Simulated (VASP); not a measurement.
A run of VASP 6.6.1 is set up as follows.

INCAR

```
PREC = Accurate ; ENCUT = 600
EDIFF = 1E-6 ; ISMEAR = 0
SIGMA = 0.01 ; LREAL = False
LASPH = True ; NELM = 120
ALGO = Normal ; ISIF = 2
LWAVE = False ; LCHARG = False
GGA = CA ; NBANDS = 21
GGA_COMPAT = False
```

File KPOINTS:

```
regular mesh
0
Gamma
  4 4 4
```

Contents of POSCAR:

```
MgZnTe2
1.0
    2.2188780576      1.2810698439      7.3048485520
   -2.2188780576      1.2810698439      7.3048485520
    0.0000000000     -2.5621396877      7.3048485520
Mg Zn Te
1 1 2
Direct
    0.9995231910     -0.0004768090     -0.0004768090
    0.4999328939      0.4999328939      0.4999328939
    0.3789576326      0.3789576326      0.3789576326
    0.8715862825      0.8715862825      0.8715862825
```

Potentials or basis: VASP PAW LDA potentials, release 64 (Mg, Zn, Te).

Run with:

```console
$ cat potpaw_LDA.64/Mg/POTCAR potpaw_LDA.64/Zn/POTCAR potpaw_LDA.64/Te/POTCAR > POTCAR
$ mpirun -np 1 vasp_std > vasp.out
```

Q: What does it give for the pressure?

A: -2.1 GPa.

Q: Estimate the band gap on the k mesh.

A: 1.16 eV.

Stress tensor (GPa, compression positive):
```
-1.93  0.00  0.00
 0.00 -1.93  0.00
 0.00  0.00 -2.35
```

Caveat: spin-orbit coupling is left out, which moves the levels of the heavy elements.

Timing: the LDA single point behind this (4 atoms in its input) took 3.3 min on one MPI rank of Intel Xeon 8259CL. The host was shared with other jobs.
